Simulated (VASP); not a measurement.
A run of VASP 6.6.1:

File INCAR:

```
PREC = Accurate
ENCUT = 600
EDIFF = 1E-6
ISMEAR = 0
SIGMA = 0.017
LREAL = F
LASPH = T
NELM = 120
ALGO = Normal
ISIF = 2
LWAVE = F
LCHARG = T
GGA = PE
LELF = T
LVHAR = T
NBANDS = 15
GGA_COMPAT = F
```

KPOINTS

```
regular mesh
0
Gamma
  9 9 9
```

File POSCAR:

```
YN
1.0
    0.0000000000      2.6479930000      2.6479930000
    2.6479930000      0.0000000000      2.6479930000
    2.6479930000      2.6479930000      0.0000000000
Y N
1 1
Direct
    0.0000000000      0.0000000000      0.0000000000
    0.2500000000      0.2500000000      0.2500000000
```

Potentials or basis: VASP PAW PBE potentials, release 64 (Y_sv, N).

The run is started by

```sh
$ cat potpaw_PBE.64/Y_sv/POTCAR potpaw_PBE.64/N/POTCAR > POTCAR
$ mpirun -np 1 vasp_std > vasp.out
```

Hardware: 1 thread of Intel(R) Xeon(R) Platinum 8259CL CPU @ 2.50GHz (Skylake/Cascade Lake), with other jobs on the host.

Question: How long does it take, and how much memory?

Answer: It took 27 s on 1 thread of Intel(R) Xeon(R) Platinum 8259CL CPU @ 2.50GHz (Skylake/Cascade Lake) (shared host), peak memory 0.19 GiB. Counts: scf iterations 13, k points 35.
